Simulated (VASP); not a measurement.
A run of VASP 6.6.1 is set up as follows.

File INCAR:

```
PREC     = Accurate       # precision mode
ENCUT    = 1000           # plane-wave cutoff, eV
EDIFF    = 1E-6           # SCF threshold, eV
ISMEAR   = -1             # smearing method
SIGMA    = 0.05           # smearing width, eV
LREAL    = Auto         
LASPH    = True           # aspherical terms in the spheres
NELM     = 120            # most SCF steps
ALGO     = Normal         # electronic algorithm
ISIF     = 2              # what is computed and relaxed
LWAVE    = False          # write WAVECAR
LCHARG   = False          # write CHGCAR
GGA      = PE             # functional
IVDW     = 12             # dispersion correction
NBANDS   = 78             # bands
GGA_COMPAT= False
```

File KPOINTS:

```
Automatic mesh
0
Gamma
  1 1 1
```

Contents of POSCAR:

```
N
1.0
    8.8620950000      0.0000000000      0.0000000000
    0.0000000000      8.8620950000      0.0000000000
    0.0000000000      0.0000000000      8.8620950000
N
24
Direct
    0.1559902032      0.3724175830      0.3462612396
    0.1974815210      0.4148567579      0.2341658490
   -0.1386466744      1.0334802324      0.2389841228
   -0.1447400417      0.9052487025      0.2304082725
    0.7935369684      0.5691656431      0.5296603117
    0.8043921894      0.5448147419      0.4031665199
    0.0505749487      0.8809090853      0.4973090449
    0.1732998800      0.8429947998      0.4994304394
    0.7335737204      0.9165778521      0.8529924358
    0.8436267045      0.8703472486      0.8280209138
    0.4986518425      0.7409760333      0.2771579406
    0.3856085948      0.7936949446      0.2769322604
    0.7428943156      0.3418604743      0.7224928191
    0.7704047406      0.2544093693      0.6370164165
    0.8644457095      0.5069230244      1.0629992118
    0.8853437026      0.6172919609      1.0067032682
    0.5580847418      0.3050181701      0.1354871506
    0.5605897928      0.3189990629      0.2578509935
    0.4997238238     -0.0406450168      0.6107359490
    0.5886079984      0.0122882907      0.5407073610
    0.4614710179      0.5227544954      0.9045265256
    0.4113587137      0.5811379815      0.8048661180
    0.1513750417      0.8057237030      1.0413339058
    0.1550423461      0.9228856156      1.0008355812
```

Potentials or basis: VASP PAW PBE potentials, release 64 (N_h).

Run with:

```console
$ cat potpaw_PBE.64/N_h/POTCAR > POTCAR
$ mpirun -np 1 vasp_gam > vasp.out
```

(1) Predict the pressure.

(2) Estimate the dispersion energy per atom.

(3) Estimate the largest force.

Results:

(1) -1.2 GPa.

(2) -0.043 eV.

(3) 5.415 eV/Å.

Caveat: the k points lie up to 0.71 Å⁻¹ apart.

Run time: the PBE+D3(BJ) single point behind this (24 atoms in its input) took 4.4 min of wall time on one MPI rank of Intel Xeon Platinum 8488C (Sapphire Rapids). The host was shared with other jobs.
